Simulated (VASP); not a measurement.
# Be3Cd (Fm-3m) in VASP: notebook

Be3Cd is run at these levels: PBE; tasks: relaxation of cell and atoms, single point.

Everything below comes from runs of VASP 6.6.1. Logs are shortened: lines on timing, memory, paths and dates and some standing lists are left out, and cuts for length are marked.

## 1. The cell of the first run

Symmetry: Fm-3m, No. 225, cubic system. The conventional cell has a = 5.695 Å, b = 5.695 Å, c = 5.695 Å, α = 90.00°, β = 90.00°, γ = 90.00°. Within 3.3 Å of Be (site symmetry -43m) lie 10 Be at 2.47 to 2.85 Å and 4 Cd at 2.47 Å. Be (site symmetry m-3m) has 8 Be at 2.47 Å and 6 Cd at 2.85 Å within 3.3 Å. Cd (site symmetry m-3m) has 14 Be at 2.47 to 2.85 Å within 3.3 Å.

The cell was generated, and may not be a known phase.

## 2. Relaxation of cell and atoms, PBE

Input file INCAR:

```
ALGO     = Normal         # electronic algorithm
EDIFF    = 1E-7           # SCF threshold, eV
EDIFFG   = -0.01          # ionic threshold
ENCUT    = 600            # plane-wave cutoff, eV
GGA      = PE             # functional
GGA_COMPAT= False        
IBRION   = 2              # ionic algorithm
ISIF     = 3              # what is computed and relaxed
ISMEAR   = 0              # smearing method
LASPH    = True           # aspherical terms in the spheres
LCHARG   = False          # write CHGCAR
LREAL    = False          # projectors in reciprocal space
LWAVE    = False          # write WAVECAR
NELM     = 120            # most SCF steps
NELMIN   = 4            
NSW      = 100            # ionic steps
PREC     = Accurate       # precision mode
SIGMA    = 0.1            # smearing width, eV
```

Input file KPOINTS:

```
k-points
0
Gamma
  14 14 14
```

Input file POSCAR:

```
Be3Cd
1.0
    0.0000000000      2.8472962628      2.8472962628
    2.8472962628      0.0000000000      2.8472962628
    2.8472962628      2.8472962628      0.0000000000
Be Cd
3 1
Direct
    0.2500000000      0.2500000000      0.2500000000
    0.7500000000      0.7500000000      0.7500000000
    0.5000000000      0.5000000000      0.5000000000
    0.0000000000      0.0000000000      0.0000000000
```

Potentials or basis: VASP PAW PBE potentials, release 64 (Be, Cd).

Command:

```sh
$ cat potpaw_PBE.64/Be/POTCAR potpaw_PBE.64/Cd/POTCAR > POTCAR
$ mpirun -np 1 vasp_std > vasp.out
```

OUTCAR:

```text
EDIFF = 1E-7
   EDIFFG = -0.01
   ENCUT = 600
   GGA = PE
   IBRION = 2
   ISIF = 3
   ISMEAR = 0
   LASPH = True
   LREAL = False
   NELM = 120
   NELMIN = 4
   NSW = 100
   PREC = Accurate

 ion  position               nearest neighbor table
   1  0.250  0.250  0.250-   4 2.47   4 2.47   4 2.47   4 2.47
   2  0.750  0.750  0.750-   4 2.47   4 2.47   4 2.47   4 2.47
   3  0.500  0.500  0.500-   4 2.85   4 2.85   4 2.85   4 2.85   4 2.85   4 2.85
   4  0.000  0.000  0.000-   2 2.47   2 2.47   1 2.47   1 2.47   2 2.47   1 2.47   2 2.47   1 2.47
                             3 2.85   3 2.85   3 2.85   3 2.85   3 2.85   3 2.85

  LATTYP: Found a face centered cubic cell.
 ALAT       =     5.6945925256

  Lattice vectors:

 A1 = (   0.0000000000,   2.8472962628,   2.8472962628)
 A2 = (   2.8472962628,   0.0000000000,   2.8472962628)
 A3 = (   2.8472962628,   2.8472962628,   0.0000000000)

Analysis of symmetry for initial positions (statically):
=====================================================================
 Subroutine PRICEL returns:
 Original cell was already a primitive cell.

 Routine SETGRP: Setting up the symmetry group for a
 face centered cubic supercell.

 Subroutine GETGRP returns: Found 48 space group operations
 (whereof 48 operations were pure point group operations)
 out of a pool of 48 trial point group operations.

The static configuration has the point symmetry O_h .

Analysis of symmetry for dynamics (positions and initial velocities):
=====================================================================
 Subroutine PRICEL returns:
 Original cell was already a primitive cell.

 Routine SETGRP: Setting up the symmetry group for a
 face centered cubic supercell.

 Subroutine GETGRP returns: Found 48 space group operations
 (whereof 48 operations were pure point group operations)
 out of a pool of 48 trial point group operations.

The dynamic configuration has the point symmetry O_h .

 Subroutine INISYM returns: Found 48 space group operations
 (whereof 48 operations are pure point group operations),
 and found     1 'primitive' translations

----------------------------------------------------------------------------------------

                                     Primitive cell

  volume of cell :      46.1666

  direct lattice vectors                    reciprocal lattice vectors
     0.000000000  2.847296263  2.847296263    -0.175605190  0.175605190  0.175605190
     2.847296263  0.000000000  2.847296263     0.175605190 -0.175605190  0.175605190
     2.847296263  2.847296263  0.000000000     0.175605190  0.175605190 -0.175605190

  length of vectors
     4.026684991  4.026684991  4.026684991     0.304157110  0.304157110  0.304157110

  position of ions in fractional coordinates (direct lattice)
     0.250000000  0.250000000  0.250000000
     0.750000000  0.750000000  0.750000000
     0.500000000  0.500000000  0.500000000
     0.000000000  0.000000000  0.000000000

  ion indices of the primitive-cell ions
   primitive index   ion index
                 1           1
                 2           2
                 3           3
                 4           4

----------------------------------------------------------------------------------------

 KPOINTS: k-points

Automatic generation of k-mesh.
 Grid dimensions read from file:
 generate k-points for:   14   14   14

 Generating k-lattice:

  Cartesian coordinates                     Fractional coordinates (reciprocal lattice)
    -0.012543228  0.012543228  0.012543228     0.071428571  0.000000000  0.000000000
     0.012543228 -0.012543228  0.012543228     0.000000000  0.071428571  0.000000000
     0.012543228  0.012543228 -0.012543228     0.000000000  0.000000000  0.071428571

  Length of vectors
[... 75 lines left out ...]
     AMIX_MAG =   1.60;   BMIX_MAG =  1.00
  volume/ion in A,a.u.               =      11.54        77.89
  Fermi-wavevector in a.u.,A,eV,Ry     =   1.195978  2.260070 19.461259  1.430362
  Thomas-Fermi vector in A             =   2.331929
   LORBIT       =      0    0 simple, 1 ext, 2 COOP (PROOUT), +10 PAW based schemes
   GGA     = PE    functional components
   LHFCALC =     F    Hartree Fock is set to
   AEXX    =    0.0000 exact exchange contribution
   IVDW    =     0    specifies the selected vdW correction
   LEPSILON=     F    determine dielectric tensor
   LRPA    =     F    only Hartree local field effects (RPA)
 conjugate gradient relaxation of ions
 non-spin polarized calculation
 Gauss-broadening in eV      SIGMA  =   0.10
  energy-cutoff  :      600.00
  volume of cell :       46.17
 maximum number of plane-waves:      1572
   NGX = 17   NGY = 17   NGZ = 17

--------------------------------------- Ionic step        1  -------------------------------------------

 number of electron      17.9999996 magnetization

 Free energy of the ion-electron system (eV)
  ---------------------------------------------------
  ext. energy  EPLUGINS =         0.00000000
  ---------------------------------------------------
  free energy    TOTEN  =        -9.90588930 eV

  energy without entropy =       -9.89961786  energy(sigma->0) =       -9.90275358

------------------------ aborting loop because EDIFF is reached ----------------------------------------

  FORCE on cell =-STRESS in cart. coord.  units (eV):
  Direction    XX          YY          ZZ          XY          YZ          ZX
  --------------------------------------------------------------------------------------
  -------------------------------------------------------------------------------------
  Total        0.2124767      0.2124767      0.2124767      0.0000000      0.0000000     -0.0000000
  in kB        7.3738423      7.3738423      7.3738423      0.0000000      0.0000000     -0.0000000
  external PRESSURE =       7.3738423 kB  Pullay stress =       0.0000000 kB

 VOLUME and BASIS-vectors are now :
 -----------------------------------------------------------------------------
  energy-cutoff  :      600.00
  volume of cell :       46.17
      direct lattice vectors                 reciprocal lattice vectors
     0.000000000  2.847296263  2.847296263    -0.175605190  0.175605190  0.175605190
     2.847296263  0.000000000  2.847296263     0.175605190 -0.175605190  0.175605190
     2.847296263  2.847296263  0.000000000     0.175605190  0.175605190 -0.175605190

 POSITION                                       TOTAL-FORCE (eV/Angst)
 -----------------------------------------------------------------------------------
      1.42365      1.42365      1.42365         0.000000      0.000000      0.000000
      4.27094      4.27094      4.27094        -0.000000     -0.000000     -0.000000
      2.84730      2.84730      2.84730         0.000000      0.000000      0.000000
      0.00000      0.00000      0.00000         0.000000      0.000000      0.000000
 -----------------------------------------------------------------------------------
    total drift:                                0.000000     -0.000000     -0.000000

  FREE ENERGIE OF THE ION-ELECTRON SYSTEM (eV)
  ---------------------------------------------------
  free  energy   TOTEN  =        -9.9058893046 eV

  energy  without entropy=       -9.8996178605  energy(sigma->0) =       -9.90275358

--------------------------------------- Ionic step        2  -------------------------------------------

 number of electron      17.9999995 magnetization

 Free energy of the ion-electron system (eV)
  ---------------------------------------------------
  ext. energy  EPLUGINS =         0.00000000
  ---------------------------------------------------
  free energy    TOTEN  =        -9.90668545 eV

  energy without entropy =       -9.90038358  energy(sigma->0) =       -9.90353451

 E-fermi :   6.0638     XC(G=0): -10.8306

 val. band max:        6.0541314167   @ k =   0.2857   0.1429   0.0714
 cond. band min:       6.0683939389   @ k =  -0.2857   0.0714   0.0000
 fundamental gap:      0.0142625221
 Fermi energy:         6.0637522650

 k-point     1 :       0.0000    0.0000    0.0000
  band No.  band energies     occupation
      1      -5.2352      2.00000
      2      -4.5988      2.00000
      3      -4.5988      2.00000
      4      -4.5988      2.00000
      5      -4.1963      2.00000
      6      -4.1963      2.00000
      7       6.6243      0.00000
      8       6.6243      0.00000
      9       6.6243      0.00000
     10       7.2325      0.00000
     11       7.2325      0.00000
     12       7.2325      0.00000
     13       9.4701      0.00000
[... 354 lines left out ...]
  band No.  band energies     occupation
      1      -4.6726      2.00000
      2      -4.5454      2.00000
      3      -4.4826      2.00000
      4      -4.4452      2.00000
      5      -4.1613      2.00000
      6      -4.0448      2.00000
      7       2.4653      2.00000
      8       3.9084      2.00000
      9       5.3256      2.00000
     10       6.3868      0.00000
     11       7.8953      0.00000
     12       8.8058      0.00000
     13       9.0906      0.00000

 [... further k-points ...]

------------------------ aborting loop because EDIFF is reached ----------------------------------------

  FORCE on cell =-STRESS in cart. coord.  units (eV):
  Direction    XX          YY          ZZ          XY          YZ          ZX
  --------------------------------------------------------------------------------------
  -------------------------------------------------------------------------------------
  Total        0.0027202      0.0027202      0.0027202      0.0000000      0.0000000     -0.0000000
  in kB        0.0936802      0.0936802      0.0936802      0.0000000      0.0000000     -0.0000000
  external PRESSURE =       0.0936802 kB  Pullay stress =       0.0000000 kB

 VOLUME and BASIS-vectors are now :
 -----------------------------------------------------------------------------
  energy-cutoff  :      600.00
  volume of cell :       46.52
      direct lattice vectors                 reciprocal lattice vectors
    -0.000000000  2.854592771  2.854592771    -0.175156332  0.175156332  0.175156332
     2.854592771  0.000000000  2.854592771     0.175156332 -0.175156332  0.175156332
     2.854592771  2.854592771 -0.000000000     0.175156332  0.175156332 -0.175156332

 POSITION                                       TOTAL-FORCE (eV/Angst)
 -----------------------------------------------------------------------------------
      1.42730      1.42730      1.42730         0.000000      0.000000      0.000000
      4.28189      4.28189      4.28189         0.000000     -0.000000     -0.000000
      2.85459      2.85459      2.85459        -0.000000     -0.000000     -0.000000
      0.00000      0.00000      0.00000        -0.000000     -0.000000     -0.000000
 -----------------------------------------------------------------------------------
    total drift:                                0.000000     -0.000000     -0.000000

  FREE ENERGIE OF THE ION-ELECTRON SYSTEM (eV)
  ---------------------------------------------------
  free  energy   TOTEN  =        -9.9066854460 eV

  energy  without entropy=       -9.9003835815  energy(sigma->0) =       -9.90353451

 reached required accuracy - stopping structural energy minimisation
```

It took 61 s on 1 thread of Intel Xeon 8481C, shared host; peak memory 0.25 GiB.

Results:

* Free energy: -9.9067 eV
* Relaxed volume: 11.63 Å³/atom
* Relaxed cell: a = 4.037 Å, b = 4.037 Å, c = 4.037 Å, α = 60.00°, β = 60.00°, γ = 60.00°
* Space group after relaxing (to 0.1 Å): Fm-3m (No. 225)
* Energy gained by relaxing: 0.2 meV/atom
* Ionic steps: 2
* Pressure after relaxing: 0.0 GPa
* Band gap on the k mesh: zero (bands 9 and 10 overlap by 1.23 eV)

Step by step:
```
step  energy change (eV)  largest force (eV/Å)  pressure (GPa)  volume (Å³)
   1              0.0000                0.0000            0.74        46.17
   2             -0.0008                0.0000            0.01        46.52
```

Final structure:
```cif
data_structure
_symmetry_space_group_name_H-M 'P 1'
_symmetry_Int_Tables_number 1
_cell_length_a 4.0370
_cell_length_b 4.0370
_cell_length_c 4.0370
_cell_angle_alpha 60.000
_cell_angle_beta 60.000
_cell_angle_gamma 60.000
_cell_volume 46.52
loop_
_atom_site_label
_atom_site_type_symbol
_atom_site_fract_x
_atom_site_fract_y
_atom_site_fract_z
_atom_site_occupancy
Be1 Be 0.25000 0.25000 0.25000 1
Be2 Be 0.75000 0.75000 0.75000 1
Be3 Be 0.50000 0.50000 0.50000 1
Cd1 Cd 0.00000 0.00000 0.00000 1
```

## 3. Single point, PBE

This run uses another cell than the first one, of 11.60 Å³/atom.

Input file INCAR:

```
SYSTEM = Be3Cd
ALGO = Normal
EDIFF = 1E-6
ENCUT = 600
GGA = PE
GGA_COMPAT = .False.
ISIF = 2
ISMEAR = 0
LASPH = .True.
LCHARG = .True.
LELF = .True.
LREAL = .False.
LVHAR = .True.
LWAVE = .False.
NBANDS = 17
NELM = 120
PREC = Accurate
SIGMA = 0.1
```

Input file KPOINTS:

```
k-points
0
Gamma
  14 14 14
  0 0 0
```

Input file POSCAR:

```
Be3Cd
1.0
    0.0000000000      2.8520691123      2.8520691123
    2.8520691123      0.0000000000      2.8520691123
    2.8520691123      2.8520691123      0.0000000000
Be Cd
3 1
Direct
    0.2500000000      0.2500000000      0.2500000000
    0.7500000000      0.7500000000      0.7500000000
    0.5000000000      0.5000000000      0.5000000000
    0.0000000000      0.0000000000      0.0000000000
```

Potentials or basis: VASP PAW PBE potentials, release 64 (Be, Cd).

Command:

```sh
$ cat potpaw_PBE.64/Be/POTCAR potpaw_PBE.64/Cd/POTCAR > POTCAR
$ mpirun -np 1 vasp_std > vasp.out
```

Wall time 45 s (1 thread of Intel Xeon 8481C, shared host); peak memory 0.24 GiB.

The run converged. Its results:

```
Free energy            : -9.9067 eV
Pressure               : 0.3 GPa
Band gap on the k mesh : zero (bands 9 and 10 overlap by 1.22 eV)
```

Levels at points of the mesh, in eV from the Fermi level:
```
           k point  band 7  band 8  band 9  band 10  band 11  band 12
(0.00, 0.00, 0.00)    0.56    0.56    0.56     1.17     1.17     1.17
(0.50, 0.00, 0.00)   -7.92   -0.51   -0.51    -0.24    -0.24     2.12
(0.50, 0.50, 0.00)   -6.75   -4.33   -4.33    -0.51     0.14     6.79
```
